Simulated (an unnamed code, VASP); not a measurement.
**Al4W: VASP beside the unnamed code**

```
Al W
1.0
     4.14396    0.00000    0.00000
     0.00000    4.14396    0.00000
     0.00000    0.00000    4.14396
Al W
4 1
Cartesian
  0.0000 2.0720 2.0720
  2.0720 2.0720 0.0000
  2.0720 0.0000 2.0720
  0.0000 0.0000 0.0000
  2.0720 2.0720 2.0720
```

Alike in both runs: task relaxation of cell and atoms; functional PBE; k mesh 4 × 4 × 4; occupations gaussian, width 0.1 eV; no spin polarisation.

|  | VASP | unnamed code |
| --- | --- | --- |
| version | VASP 6.6.1 | unnamed code |
| potentials or method | VASP PAW PBE potentials, release 64 (Al, W_sv) | scalar-relativistic, plane waves, PAW |
| plane-wave cutoff (eV) | 500 | 420 |
| valence electrons in the cell | 26 | 26 |

VASP gave:

* gap on the k mesh at the Fermi level, each at its own relaxed structure (eV): none
* relaxed volume (Å³/atom): 24.00
* relaxed length of the cell vector where the two differ most in proportion (Å): 4.933

Problem. Estimate the unnamed code's values.

Solution. gap on the k mesh at the Fermi level, each at its own relaxed structure (eV): none; relaxed volume (Å³/atom): 23.85; relaxed length of the cell vector where the two differ most in proportion (Å): 4.922.

A gap of «none» marks a metal or a gap that the smearing closes.

The k mesh is coarse, so the values compare programs but aren't converged. Spin-orbit coupling is off throughout. Noted on VASP's run: the volume moved by over 15 %.

Time and hardware:

- unnamed code: 9.7 s of wall time on 1 thread of an Arm Neoverse V2, started by `dft run input.yaml --threads 1 --pin off --max-ram 2560MiB --backend cpu --events-out ev --progress --plain --runs-dir out`.

Each time is that of a single run on a shared host, so it is rough. The unnamed code's time covers its whole relaxation, of 9 steps. The unnamed code was a development build. These times show the scale of the cost.
